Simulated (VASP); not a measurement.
Input of a VASP 6.6.1 run:

Contents of INCAR:

```
ALGO     = Normal         # electronic algorithm
DIPOL    = 0.5 0.5 0.341
EDIFF    = 1E-7           # SCF threshold, eV
EDIFFG   = -0.025         # ionic threshold
ENCUT    = 520            # plane-wave cutoff, eV
GGA      = PE             # functional
GGA_COMPAT= False        
IBRION   = 2              # ionic algorithm
IDIPOL   = 3            
ISIF     = 2              # what is computed and relaxed
ISMEAR   = 0              # smearing method
KPAR     = 4            
LASPH    = True           # aspherical terms in the spheres
LCHARG   = False          # write CHGCAR
LDIPOL   = True         
LREAL    = False          # projectors in reciprocal space
LWAVE    = False          # write WAVECAR
NELM     = 120            # most SCF steps
NELMDL   = -8           
NELMIN   = 4            
NSW      = 36             # ionic steps
PREC     = Accurate       # precision mode
SIGMA    = 0.1            # smearing width, eV
```

Contents of KPOINTS:

```
k-points
0
Gamma
  6 6 1
```

File POSCAR:

```
Ru16N
1.0
    5.4400501761      0.0000000000      0.0000000000
   -2.7200250880      4.7112216504      0.0000000000
    0.0000000000      0.0000000000     21.8659169401
Ru N
16 1
Selective dynamics
Direct
    0.3333333333      0.1666666667      0.1829331014  F F F
    0.3333333333      0.6666666667      0.1829331014  F F F
    0.8333333333      0.1666666667      0.1829331014  F F F
    0.8333333333      0.6666666667      0.1829331014  F F F
    0.1666666667      0.3333333333      0.2811857727  F F F
    0.1666666667      0.8333333333      0.2811857727  F F F
    0.6666666667      0.3333333333      0.2811857727  F F F
    0.6666666667      0.8333333333      0.2811857727  F F F
    0.3333333333      0.1666666667      0.3790822100  F F F
    0.3333333333      0.6666666667      0.3790822100  F F F
    0.8333333333      0.1666666667      0.3790822100  F F F
    0.8333333333      0.6666666667      0.3790822100  F F F
    0.1666666667      0.3333333333      0.4740673336  F F F
    0.1666666667      0.8333333333      0.4740673336  F F F
    0.6666666667      0.3333333333      0.4740673336  F F F
    0.6666666667      0.8333333333      0.4740673336  F F F
    0.3333333333      0.6666666667      0.5198006089  F F T
```

Potentials or basis: VASP PAW PBE potentials, release 64 (Ru_pv, N).

The run is started by

```console
$ cat potpaw_PBE.64/Ru_pv/POTCAR potpaw_PBE.64/N/POTCAR > POTCAR
$ mpirun -np 4 vasp_std > vasp.out
```

Q: Predict the energy gained by relaxing.

A: 5.8 meV/atom.

Q: What does it give for the band gap on the k mesh?

A: Zero (an odd number of electrons rules out a gap without spin polarisation).

Step by step:
```tsv
step	energy change (eV)	largest force on free atoms (eV/Å)	pressure (GPa)
1	0.0000	1.9008	-0.85
2	-0.0967	0.2387	-1.49
3	-0.0983	0.0012	-1.58
```

Time and hardware: the PBE relaxation behind this (17 atoms in its input) took 13 min on 4 MPI ranks of Intel Xeon 6975P-C (Granite Rapids). The host was shared, so the time is rough.
